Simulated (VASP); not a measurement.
Input of a VASP 6.6.1 run:

The input POSCAR:

```
Si
1.0
    0.0000000000      5.4437023800     -5.4437023800
    5.4437023800      5.4437023800      0.0000000000
    5.4437023800      0.0000000000     -5.4437023800
Si
15
Direct
    0.1250000000      0.1250000000      0.1250000000
    0.1250000000      0.6250000000      0.1250000000
    0.6250000000      0.1250000000      0.1250000000
    0.6250000000      0.6250000000      0.1250000000
    0.1250000000      0.1250000000      0.6250000000
    0.1250000000      0.6250000000      0.6250000000
    0.6250000000      0.1250000000      0.6250000000
    0.6250000000      0.6250000000      0.6250000000
    0.2500000000      0.7500000000      0.2500000000
    0.2500000000      0.2500000000      0.2500000000
    0.7500000000      0.7500000000      0.2500000000
    0.2500000000      0.7500000000      0.7500000000
    0.2500000000      0.2500000000      0.7500000000
    0.7500000000      0.7500000000      0.7500000000
    0.7500000000      0.2500000000      0.7500000000
```

Contents of INCAR.step1:

```
SYSTEM = Si
PREC     = Accurate       ! precision mode
ENCUT    = 520            ! plane-wave cutoff, eV
ISMEAR   = 0              ! smearing method
SIGMA    = 0.02           ! smearing width, eV
LREAL    = Auto         
LASPH    = .TRUE.         ! aspherical terms in the spheres
NELM     = 100            ! most SCF steps
NELECT   = 58.0         
GGA      = PE             ! functional
ALGO     = Normal         ! electronic algorithm
EDIFF    = 1E-4           ! SCF threshold, eV
LWAVE    = .TRUE.         ! write WAVECAR
LCHARG   = .FALSE.        ! write CHGCAR
```

Contents of INCAR.step2:

```
SYSTEM = Si
PREC     = Accurate       ! precision mode
ENCUT    = 520            ! plane-wave cutoff, eV
EDIFF    = 1E-7           ! SCF threshold, eV
ISMEAR   = 0              ! smearing method
SIGMA    = 0.02           ! smearing width, eV
LREAL    = Auto         
LASPH    = .TRUE.         ! aspherical terms in the spheres
NELM     = 100            ! most SCF steps
ALGO     = Normal         ! electronic algorithm
ISIF     = 2              ! what is computed and relaxed
LWAVE    = .FALSE.        ! write WAVECAR
LCHARG   = .FALSE.        ! write CHGCAR
METAGGA  = R2SCAN         ! meta-GGA
LMIXTAU  = .TRUE.       
IBRION   = 2              ! ionic algorithm
NSW      = 80             ! ionic steps
EDIFFG   = -0.02          ! ionic threshold
NELECT   = 58.0         
ISTART   = 1
```

The input KPOINTS:

```
regular mesh
0
G
  2 2 2
  0 0 0
```

Potentials or basis: VASP PAW PBE potentials, release 64 (Si).

The run is started by

```console
$ cat potpaw_PBE.64/Si/POTCAR > POTCAR
$ cp INCAR.step1 INCAR
$ mpirun -np 1 vasp_std > vasp.out
$ cp INCAR.step2 INCAR
$ mpirun -np 1 vasp_std > vasp.out
```

Predict the energy gained by relaxing.

78.6 meV/atom.

Forces in eV/Å, atoms in the order of the input:
```
Si   0.008 -0.008  0.008
Si  -0.003  0.003  0.003
Si   0.008  0.008 -0.008
Si  -0.008 -0.008 -0.008
Si  -0.003 -0.003 -0.003
Si   0.003  0.003 -0.003
Si  -0.008  0.008  0.008
Si   0.003 -0.003  0.003
Si   0.000  0.007  0.000
Si  -0.007  0.000  0.000
Si   0.000  0.000  0.007
Si   0.000  0.000  0.000
Si   0.000  0.000 -0.007
Si   0.007  0.000  0.000
Si   0.000 -0.007  0.000
```

Caveat: the k points lie up to 0.50 Å⁻¹ apart; the cell carries a net charge on a neutralising background, which shifts energy and pressure; the cell differs from its parent crystal (atoms taken out); the PAW data sets were made with another functional, which shifts forces and pressure a little.

The r2SCAN relaxation behind this (15 atoms in its input) took 39 min on one MPI rank of Intel Xeon 6975P-C (Granite Rapids). The host was shared with other jobs, which can slow a run.
